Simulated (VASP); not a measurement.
# PtS2 in VASP: single point with PBE+D3(BJ)

Aim: the single point of PtS2 with PBE+D3(BJ).

All numbers are computed with VASP 6.6.1; they aren't measurements. Logs are shortened: lines on timing, memory, paths and dates and some standing lists are left out, and cuts for length are marked.

## 1. The cell of the first run

The cell holds a slab with vacuum, 3 atoms: a = 3.428 Å, b = 3.428 Å, c = 23.169 Å, α = 90.00°, β = 90.00°, γ = 120.00°.

## 2. Single point, PBE+D3(BJ)

File INCAR:

```
SYSTEM = PtS2
  PREC = Accurate
  ENCUT = 400
  EDIFF = 1E-6
  ISMEAR = 0
  SIGMA = 0.1
  LREAL = .False.
  LASPH = .True.
  NELM = 120
  ALGO = Normal
  ISIF = 2
  LWAVE = .False.
  LCHARG = .True.
  LDIPOL = .True.
  IDIPOL = 3
  DIPOL = 0.5 0.5 0.255
  GGA = PE
  IVDW = 12
  LELF = .True.
  LVHAR = .True.
  LVACPOTAV = .True.
  NBANDS = 18
  GGA_COMPAT = .False.
  NELMDL = -8
```

File KPOINTS:

```
Automatic mesh
0
Gamma
  12 12 1
  0 0 0
```

File POSCAR:

```
PtS2
1.0
    3.4284635896      0.0000000000      0.0000000000
   -1.7142317948      2.9691365645      0.0000000000
    0.0000000000      0.0000000000     23.1690059799
Pt S
1 2
Direct
    0.0000000000      0.0000000000      0.2553951387
    0.3333333333      0.6666666667      0.3165652854
    0.3333333333      0.6666666667      0.1942249920
```

Potentials or basis: VASP PAW PBE potentials, release 64 (Pt, S).

On the command line:

```console
$ cat potpaw_PBE.64/Pt/POTCAR potpaw_PBE.64/S/POTCAR > POTCAR
$ mpirun -np 1 vasp_std > vasp.out
```

OUTCAR:

```text
SYSTEM = PtS2
   PREC = Accurate
   ENCUT = 400
   EDIFF = 1E-6
   ISMEAR = 0
   LREAL = .False.
   LASPH = .True.
   NELM = 120
   ISIF = 2
   GGA = PE
   IVDW = 12
   NELMDL = -8
 IVDW          = 12

 ion  position               nearest neighbor table
   1  0.000  0.000  0.255-   2 2.43   3 2.43   2 2.43   3 2.43   2 2.43   3 2.43
   2  0.333  0.667  0.317-   1 2.43   1 2.43   1 2.43
   3  0.333  0.667  0.194-   1 2.43   1 2.43   1 2.43

  LATTYP: Found a hexagonal cell.
 ALAT       =     3.4284635896
 C/A-ratio  =     6.7578392987

  Lattice vectors:

 A1 = (   3.4284635896,   0.0000000000,   0.0000000000)
 A2 = (  -1.7142317948,   2.9691365645,   0.0000000000)
 A3 = (   0.0000000000,   0.0000000000,  23.1690059799)

Analysis of symmetry for initial positions (statically):
=====================================================================
 Subroutine PRICEL returns:
 Original cell was already a primitive cell.

 Routine SETGRP: Setting up the symmetry group for a
 hexagonal supercell.

 Subroutine GETGRP returns: Found 12 space group operations
 (whereof  6 operations were pure point group operations)
 out of a pool of 24 trial point group operations.

The static configuration has the point symmetry C_3v.
 The point group associated with its full space group is D_3h.

Analysis of symmetry for dynamics (positions and initial velocities):
=====================================================================
 Subroutine PRICEL returns:
 Original cell was already a primitive cell.

 Routine SETGRP: Setting up the symmetry group for a
 hexagonal supercell.

 Subroutine GETGRP returns: Found 12 space group operations
 (whereof  6 operations were pure point group operations)
 out of a pool of 24 trial point group operations.

The dynamic configuration has the point symmetry C_3v.
 The point group associated with its full space group is D_3h.

 Subroutine INISYM returns: Found 12 space group operations
 (whereof  6 operations are pure point group operations),
 and found     1 'primitive' translations

----------------------------------------------------------------------------------------

                                     Primitive cell

  volume of cell :     235.8507

  direct lattice vectors                    reciprocal lattice vectors
     3.428463590  0.000000000  0.000000000     0.291675841  0.168399125  0.000000000
    -1.714231795  2.969136564  0.000000000     0.000000000  0.336798250  0.000000000
     0.000000000  0.000000000 23.169005980     0.000000000  0.000000000  0.043161109

  length of vectors
     3.428463590  3.428463590 23.169005980     0.336798250  0.336798250  0.043161109

  position of ions in fractional coordinates (direct lattice)
     0.000000000  0.000000000  0.255395139
     0.333333333  0.666666667  0.316565285
     0.333333333  0.666666667  0.194224992

  ion indices of the primitive-cell ions
   primitive index   ion index
                 1           1
                 2           2
                 3           3

----------------------------------------------------------------------------------------

 KPOINTS: Automatic mesh

Automatic generation of k-mesh.
 Grid dimensions read from file:
 generate k-points for:   12   12    1

 Generating k-lattice:

  Cartesian coordinates                     Fractional coordinates (reciprocal lattice)
     0.024306320  0.014033260  0.000000000     0.083333333  0.000000000  0.000000000
     0.000000000  0.028066521  0.000000000     0.000000000  0.083333333  0.000000000
     0.000000000  0.000000000  0.043161109     0.000000000  0.000000000  1.000000000

  Length of vectors
     0.028066521  0.028066521  0.043161109

  Shift w.r.t. Gamma in fractional coordinates (k-lattice)
     0.000000000  0.000000000  0.000000000

 Subroutine IBZKPT returns following result:
 ===========================================

 Found     19 irreducible k-points:

 Following reciprocal coordinates:
            Coordinates               Weight
  0.000000  0.000000  0.000000      1.000000
  0.083333  0.000000  0.000000      6.000000
  0.166667  0.000000  0.000000      6.000000
  0.250000  0.000000  0.000000      6.000000
  0.333333  0.000000  0.000000      6.000000
  0.416667  0.000000  0.000000      6.000000
[... 11 lines left out ...]
  0.333333  0.250000  0.000000     12.000000
  0.333333  0.333333  0.000000      2.000000
   k-points           NKPTS =     19   k-points in BZ     NKDIM =     19   number of bands    NBANDS=     18
   number of dos      NEDOS =    301   number of ions     NIONS =      3
   total plane-waves  NPLWV =  92160
   dimension x,y,z NGX =    24 NGY =   24 NGZ =  160
   dimension x,y,z NGXF=    48 NGYF=   48 NGZF=  320
   ions per type =               1   2
   NGX,Y,Z   is equivalent  to a cutoff of  11.64, 11.64, 11.48 a.u.
   NGXF,Y,Z  is equivalent  to a cutoff of  23.28, 23.28, 22.96 a.u.
 SYSTEM =  PtS2
   PREC   = accura    normal or accurate (medium, high low for compatibility)
   ISTART =      0    job   : 0-new  1-cont  2-samecut
   ICHARG =      2    charge: 1-file 2-atom 10-const
   ISPIN  =      1    spin polarized calculation?
   LNONCOLLINEAR =      F non collinear calculations
   LSORBIT =      F    spin-orbit coupling
   LASPH  =      T    aspherical Exc in radial PAW
   ENCUT  =  400.0 eV  29.40 Ry    5.42 a.u.   5.59  5.59 37.78*2*pi/ulx,y,z
   NELM   =    120;   NELMIN=  2; NELMDL= -8     # of ELM steps
   EDIFF  = 0.1E-05   stopping-criterion for ELM
   LREAL  =      F    real-space projection
   EDIFFG = 0.1E-04   stopping-criterion for IOM
   NSW    =      0    number of steps for IOM
   IBRION =     -1    ionic relax: 0-MD 1-quasi-New 2-CG
   NFREE  =      0    steps in history (QN), initial steepest desc. (CG)
   ISIF   =      2    stress and relaxation
   ISYM   =      2    0-nonsym 1-usesym 2-fastsym
   POTIM  = 0.5000    time-step for ionic-motion
   TEBEG  =    0.0;   TEEND  =   0.0 temperature during run
   PSTRESS=    0.0 pullay stress
   NELECT =      22.0000    total number of electrons
   NUPDOWN=      -1.0000    fix difference up-down
   EMIN   =  10.00;   EMAX   =-10.00  energy-range for DOS
   EFERMI =   0.00;   METHOD = LEGACY
   ISMEAR =     0;   SIGMA  =   0.10  broadening in eV -4-tet -1-fermi 0-gaus
   EFERMI_NEDOS =   21; number of points for ismear=-14 and -15
   IALGO  =     38    algorithm
   IMIX   =      4    mixing-type and parameters
     AMIX     =   0.40;   BMIX     =  1.00
     AMIX_MAG =   1.60;   BMIX_MAG =  1.00
  volume/ion in A,a.u.               =      78.62       530.53
  Fermi-wavevector in a.u.,A,eV,Ry     =   0.742455  1.403036  7.500064  0.551239
  Thomas-Fermi vector in A             =   1.837337
   LORBIT       =      0    0 simple, 1 ext, 2 COOP (PROOUT), +10 PAW based schemes
   GGA     = PE    functional components
   LHFCALC =     F    Hartree Fock is set to
   AEXX    =    0.0000 exact exchange contribution
   IVDW    =    12    specifies the selected vdW correction
   LEPSILON=     F    determine dielectric tensor
   LRPA    =     F    only Hartree local field effects (RPA)
 non-spin polarized calculation
 Gauss-broadening in eV      SIGMA  =   0.10
  energy-cutoff  :      400.00
  volume of cell :      235.85
 maximum number of plane-waves:      4347
 NGX is ok and might be reduce to    24
   NGX = 11   NGY = 11   NGZ = 75

 number of electron      22.0000004 magnetization

 dipolmoment           0.000000      0.000000     -0.000018 electrons x Angstroem

 Free energy of the ion-electron system (eV)
  ---------------------------------------------------
  ext. energy  EPLUGINS =         0.00000000
  ---------------------------------------------------
  free energy    TOTEN  =       -13.65575788 eV

  energy without entropy =      -13.64842745  energy(sigma->0) =      -13.65209267

 E-fermi :  -2.3316     XC(G=0):  -3.0625

 val. band max:       -2.3940151806   @ k =   0.1667   0.0000   0.0000
 cond. band min:      -2.3095665091   @ k =   0.2500   0.0000   0.0000
 fundamental gap:      0.0844486715
 Fermi energy:        -2.3315950295

 k-point     1 :       0.0000    0.0000    0.0000
  band No.  band energies     occupation
      1     -17.5647      2.00000
      2     -15.6736      2.00000
      3      -9.1099      2.00000
      4      -7.7100      2.00000
      5      -7.7100      2.00000
      6      -7.0072      2.00000
[... 10 lines left out ...]
     17       2.9717      0.00000
     18       3.7283      0.00000

 k-point     2 :       0.0833    0.0000    0.0000
  band No.  band energies     occupation
      1     -17.4883      2.00000
      2     -15.6453      2.00000
      3      -9.0288      2.00000
      4      -7.8200      2.00000
      5      -7.6295      2.00000
      6      -7.0830      2.00000
[... 10 lines left out ...]
     17       3.0876      0.00000
     18       3.8597      0.00000

 k-point     3 :       0.1667    0.0000    0.0000
  band No.  band energies     occupation
      1     -17.2713      2.00000
      2     -15.5659      2.00000
      3      -8.8343      2.00000
      4      -8.0631      2.00000
      5      -7.3956      2.00000
      6      -7.2726      2.00000
[... 10 lines left out ...]
     17       3.4258      0.00000
     18       4.2133      0.00000

 k-point     4 :       0.2500    0.0000    0.0000
  band No.  band energies     occupation
      1     -16.9519      2.00000
      2     -15.4521      2.00000
      3      -8.8117      2.00000
      4      -8.1029      2.00000
      5      -7.5071      2.00000
      6      -7.4941      2.00000
[... 270 lines left out ...]
      4      -8.6972      2.00000
      5      -7.6421      2.00000
      6      -6.8900      2.00000
[... 10 lines left out ...]
     17       5.1382      0.00000
     18       6.0576      0.00000

 k-point    18 :       0.3333    0.2500    0.0000
  band No.  band energies     occupation
      1     -16.0708      2.00000
      2     -15.1369      2.00000
      3      -8.9114      2.00000
      4      -8.8738      2.00000
      5      -7.6722      2.00000
      6      -6.9467      2.00000
[... 10 lines left out ...]
     17       5.9315      0.00000
     18       6.3718      0.00000

 k-point    19 :       0.3333    0.3333    0.0000
  band No.  band energies     occupation
      1     -16.0171      2.00000
      2     -15.1149      2.00000
      3      -9.0226      2.00000
      4      -8.7109      2.00000
      5      -7.4681      2.00000
      6      -7.4355      2.00000
[... 10 lines left out ...]
     17       6.6653      0.00000
     18       6.7514      0.00000

------------------------ aborting loop because EDIFF is reached ----------------------------------------

 Edisp (eV)   -0.85301

 E8    (eV) :    -0.3658

  FORCE on cell =-STRESS in cart. coord.  units (eV):
  Direction    XX          YY          ZZ          XY          YZ          ZX
  --------------------------------------------------------------------------------------
  -------------------------------------------------------------------------------------
  Total      -0.10582    -0.10582    -0.18293     0.00000     0.00000    -0.00000
  in kB      -0.71886    -0.71886    -1.24270     0.00000     0.00000    -0.00000
  external pressure =       -0.89 kB  Pullay stress =        0.00 kB

 VOLUME and BASIS-vectors are now :
 -----------------------------------------------------------------------------
  energy-cutoff  :      400.00
  volume of cell :      235.85
      direct lattice vectors                 reciprocal lattice vectors
     3.428463590  0.000000000  0.000000000     0.291675841  0.168399125  0.000000000
    -1.714231795  2.969136564  0.000000000     0.000000000  0.336798250  0.000000000
     0.000000000  0.000000000 23.169005980     0.000000000  0.000000000  0.043161109

 POSITION                                       TOTAL-FORCE (eV/Angst)
 -----------------------------------------------------------------------------------
      0.00000      0.00000      5.91725         0.000000      0.000000     -0.000000
     -0.00000      1.97942      7.33450         0.000000     -0.000000     -0.059094
     -0.00000      1.97942      4.50000        -0.000000     -0.000000      0.059094
 -----------------------------------------------------------------------------------
    total drift:                                0.000000     -0.000000     -0.000236

  FREE ENERGIE OF THE ION-ELECTRON SYSTEM (eV)
  ---------------------------------------------------
  free  energy   TOTEN  =       -14.5087647146 eV

  energy  without entropy=      -14.5014342843  energy(sigma->0) =      -14.50509950

 vacuum level on the upper side and lower side of the slab         2.837         2.837
```

Run time: 1.8 min. Hardware: 1 thread of AMD EPYC 7R43 (Zen 3), shared host; peak memory 0.26 GiB.

What came out:

```yaml
Free_energy: -14.5088 eV
Largest_force: 0.059 eV/Å
Band_gap_on_the_k_mesh: zero (band 11 reaches -1.90 eV, above the bottom of band 12 at -2.54 eV)
Dispersion_energy_per_atom: -0.284 eV
```

Forces on the atoms (eV/Å):
```
Pt   0.000  0.000  0.000
S    0.000  0.000 -0.059
S    0.000  0.000  0.059
```

Caveat: spin-orbit coupling is left out, which moves the levels of the heavy elements.
